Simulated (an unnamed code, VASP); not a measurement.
## Two plane-wave programs on Na2BrF

POSCAR

```
Na2BrF
1.0
    1.8799692527      1.0854007541      6.1284169707
   -1.8799692527      1.0854007541      6.1284169707
    0.0000000000     -2.1708015083      6.1284169706
F Br Na
1 1 2
Direct
    1.0000000000      0.0000000000      0.0000000000
    0.5000000000      0.5000000000      0.5000000000
    0.2673367675      0.2673367675      0.2673367675
    0.7326632325      0.7326632325      0.7326632325
```

The input INCAR.step1:

```
SYSTEM = Na2BrF
PREC = Accurate
ENCUT = 520
ISMEAR = 0
SIGMA = 0.01
LREAL = .False.
LASPH = .True.
NELM = 80
NBANDS = 22
GGA = PE
ALGO = Normal
EDIFF = 1E-4
LWAVE = .True.
LCHARG = .False.
```

The input INCAR.step2:

```
SYSTEM = Na2BrF
PREC = Accurate
ENCUT = 520
EDIFF = 1E-6
ISMEAR = 0
SIGMA = 0.01
LREAL = .False.
LASPH = .True.
NELM = 80
ALGO = Normal
ISIF = 2
LWAVE = .False.
LCHARG = .False.
METAGGA = R2SCAN
LMIXTAU = .True.
NBANDS = 22
ISTART = 1
```

KPOINTS

```
Automatic mesh
0
Gamma
  6 6 6
  0 0 0
```

Input for the unnamed code:

```yaml
crystal:
  lattice:
    - [1.8799692527, 1.0854007541, 6.1284169707]
    - [-1.8799692527, 1.0854007541, 6.1284169707]
    - [0.0, -2.1708015083, 6.1284169706]
  atoms:
    - { symbol: F, position: [1.0, 0.0, 0.0] }
    - { symbol: Br, position: [0.5, 0.5, 0.5] }
    - { symbol: Na, position: [0.2673367675, 0.2673367675, 0.2673367675] }
    - { symbol: Na, position: [0.7326632325, 0.7326632325, 0.7326632325] }
kpoints:
  mp_grid: { grid: [6, 6, 6] }
hamiltonian:
  xc: r2scan
  pseudopotentials: { paw: { folder: soft_1 } }
scf:
  occupations: { method: fixed }
  n_extra_bands: 5
output:
  forces: true
  stress: true
  eigenvalues: true
```

Alike in both runs: task single point; functional r2SCAN; k mesh 6 × 6 × 6; no spin polarisation.

|  | VASP | unnamed code |
| --- | --- | --- |
| version | VASP 6.6.1 | unnamed code |
| potentials or method | VASP PAW PBE potentials, release 64 (F, Br, Na_pv) | plane waves, PAW |
| plane-wave cutoff (eV) | 520 | 500 |
| occupations | gaussian, width 0.01 eV | fixed |
| valence electrons in the cell | 28 | 32 |

```csv
,VASP,unnamed code,unnamed code less VASP
gap on the k mesh at the Fermi level (eV),3.83,3.80,-0.028
pressure (GPa),-0.3,0.0,+0.30
rms of the force components (eV/Å),0.007,0.000,-0.0065
```

VASP's potentials were made for PBE, not for r2SCAN. Atom by atom the forces differ by 0.006 eV/Å (rms over components). VASP's potentials hold 28 valence electrons a cell and the unnamed code's 32, so a difference there can come from the potentials and not from the codes.

Time and hardware:

- unnamed code: 1.9 s of wall time on 2 threads of an AMD EPYC 9R45 (Zen 5), started by `dft run input.yaml --threads 2 --pin off --max-ram 2764MiB --backend cpu --events-out ev --progress --plain --runs-dir out`.

Each time is that of a single run on a shared host, so it is rough. A time includes anything else that the run computed. The unnamed code was a development build. These times show the scale of the cost.
